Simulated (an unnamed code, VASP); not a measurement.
## One calculation of AgBr, two programs

```xyz
2
Lattice="0.0000 2.8861 2.8572 2.8861 0.0000 2.8572 2.8861 2.8861 0.0000" Properties=species:S:1:pos:R:3 pbc="T T T"
Ag    2.8861    2.8861    2.8572
Br    0.0000    0.0000    0.0000
```

Change from the starting cell: zz strain of -1 %.

Alike in both runs: task single point; functional PBE; k mesh 7 × 7 × 7; occupations fermi-dirac, width 0.03 eV; no spin polarisation.

```csv
,VASP,unnamed code
version,VASP 6.6.1,unnamed code
potentials or method,"VASP PAW PBE potentials, release 64 (Ag, Br), cutoff 500 eV","all-electron LAPW, scalar-relativistic"
```

|  | VASP | unnamed code | unnamed code less VASP |
| --- | --- | --- | --- |
| pressure (GPa) | 2.0 | 2.0 | +0.04 |
| traceless stress, the component that is largest in VASP (GPa) | 0.23 | 0.23 | +0.003 |

The unnamed code ran all-electron here, and VASP with PAW potentials.

How long it took:

|  | VASP | unnamed code |
| --- | --- | --- |
| wall time | not given | 9.1 s |
| run on | 1 core | 1 thread |
| processor | Intel Xeon Platinum 8375C (Ice Lake) | Intel Xeon 6975P-C (Granite Rapids) |
| launch command | `mpirun -np 1 vasp_std > vasp.out` | `dft run input.yaml --threads 1 --pin off --max-ram 3072MiB --backend cpu --events-out ev --progress --plain --runs-dir out` |

Each run was timed once on a shared host, so it is rough. A time includes anything else that the run computed. The unnamed code was a development build.
